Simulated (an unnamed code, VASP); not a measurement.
Mg in VASP and in the unnamed code

```xyz
1
Lattice="-1.8698 1.8312 1.8157 1.6125 -1.9014 1.6142 1.9227 1.9542 -1.8913" Properties=species:S:1:pos:R:3 pbc="T T T"
Mg    0.0000    0.0000    0.0000
```

Change from the starting cell: cell sheared at random, sigma 0.06, atoms nudged by 0.01 Å; relaxed back.

Alike in both runs: task relaxation of cell and atoms; functional PBE; k mesh 14 × 14 × 14; occupations gaussian, width 0.15 eV; no spin polarisation.

```csv
,VASP,unnamed code
version,VASP 6.6.1,unnamed code
potentials or method,"VASP PAW PBE potentials, release 64 (Mg)","scalar-relativistic, plane waves, PAW"
plane-wave cutoff (eV),600,420
valence electrons in the cell,2,10
```

|  | VASP | unnamed code | unnamed code less VASP |
| --- | --- | --- | --- |
| gap on the k mesh at the Fermi level, each at its own relaxed structure (eV) | none | none | - |
| relaxed volume (Å³/atom) | 23.09 | 23.16 | +0.068 |
| relaxed length of the cell vector where the two differ most in proportion (Å) | 3.196 | 3.199 | +0.0031 |

A gap of «none» marks a metal or a gap that the smearing closes. VASP's potentials hold 2 valence electrons a cell and the unnamed code's 10, so a difference there can come from the potentials and not from the codes.

Run times:

|  | VASP | unnamed code |
| --- | --- | --- |
| wall time | not given | 206 s |
| run on | 1 core | 1 thread |
| processor | AMD EPYC 7R43 (Zen 3) | Arm Neoverse V2 |
| launch command | `mpirun -np 1 vasp_std > vasp.out` | `dft run input.yaml --threads 1 --pin off --max-ram 2560MiB --backend cpu --events-out ev --progress --plain --runs-dir out` |

Each time is that of a single run on a host shared with other jobs, which can slow it. The unnamed code's time covers its whole relaxation, of 13 steps. The unnamed code was a development build. These times show the scale of the cost.
